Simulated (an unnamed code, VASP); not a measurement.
Given: the input of a run of the unnamed code on GaN.

Contents of input.yaml:

```yaml
crystal:
  lattice:
    - [3.2423687753, 0.0, 0.0]
    - [-1.6211843877, 2.8079737278, 0.0]
    - [0.0, 0.0, 5.2673198406]
  atoms:
    - { symbol: Ga, position: [0.6666666667, 0.3333333333, 0.5] }
    - { symbol: Ga, position: [0.3333333333, 0.6666666667, 0.0] }
    - { symbol: "N", position: [0.6666666667, 0.3333333333, 0.875] }
    - { symbol: "N", position: [0.3333333333, 0.6666666667, 0.375] }
hamiltonian:
  xc: { exchange: pbe, correlation: none }
  pseudopotentials: { kind: paw }
kpoints:
  mp_grid: { grid: [10, 10, 5] }
scf:
  occupations: { method: fermi_dirac, width: 0.05 }
output:
  forces: true
  stress: true
  eigenvalues: true
```

Potentials or basis: unnamed-code PAW.

Command:

```console
$ dft run input.yaml --threads 2 --pin off --max-ram 5120MiB --backend cpu --events-out ev --progress --plain --runs-dir out
```

Task: Translate it to VASP 6.6.1. Potentials there: VASP PAW PBE potentials, release 64 (Ga_d, N_h).

Result: As run (the cutoff follows the program's own potentials):

The input INCAR:

```
AGGAC = 0.0 ; ALDAC = 0.0
ALGO = Normal ; EDIFF = 1E-6
ENCUT = 1330 ; GGA = PE
GGA_COMPAT = False ; ISIF = 2
ISMEAR = -1 ; LASPH = True
LCHARG = False ; LREAL = False
LWAVE = False ; NBANDS = 26
NELM = 120 ; PREC = Accurate
SIGMA = 0.05
```

File KPOINTS:

```
k-points
0
Gamma
  10 10 5
```

Contents of POSCAR:

```
GaN
1.0
    3.2423687753      0.0000000000      0.0000000000
   -1.6211843877      2.8079737278      0.0000000000
    0.0000000000      0.0000000000      5.2673198406
Ga N
2 2
Direct
    0.6666666667      0.3333333333      0.5000000000
    0.3333333333      0.6666666667      0.0000000000
    0.6666666667      0.3333333333      0.8750000000
    0.3333333333      0.6666666667      0.3750000000
```

Potentials or basis: VASP PAW PBE potentials, release 64 (Ga_d, N_h).

Command:

```console
$ cat potpaw_PBE.64/Ga_d/POTCAR potpaw_PBE.64/N_h/POTCAR > POTCAR
$ mpirun -np 1 vasp_std > vasp.out
```

Both were run:

|  | VASP | unnamed code | unnamed code less VASP |
| --- | --- | --- | --- |
| gap on the k mesh at the Fermi level (eV) | 1.66 | 1.69 | +0.025 |
| least direct gap on the mesh (eV) | 1.66 | 1.69 | +0.025 |
| pressure (GPa) | 14.8 | 13.6 | -1.26 |
| traceless stress, the component that is largest in VASP (GPa) | 1.54 | 1.50 | -0.037 |
| rms of the force components (eV/Å) | 0.067 | 0.067 | -0.0005 |

VASP's potentials were made for PBE, not for PBE exchange alone. Atom by atom the forces differ by 0.001 eV/Å (rms over components).

Noted on the unnamed code's run: odd divisions of the mesh miss points on the zone boundary, where band edges often lie, so the gap on the mesh can be too wide.

Run times:

|  | unnamed code | VASP |
| --- | --- | --- |
| wall time | 1.8 s | not given |
| run on | 2 threads | 1 core |
| processor | Arm Neoverse V2 | Intel Xeon Platinum 8559C (Emerald Rapids) |
| launch command | `dft run input.yaml --threads 2 --pin off --max-ram 5120MiB --backend cpu --events-out ev --progress --plain --runs-dir out` | `mpirun -np 1 vasp_std > vasp.out` |

Each time is that of a single run on a shared host, so it is rough. A time includes anything else that the run computed. The unnamed code was a development build.
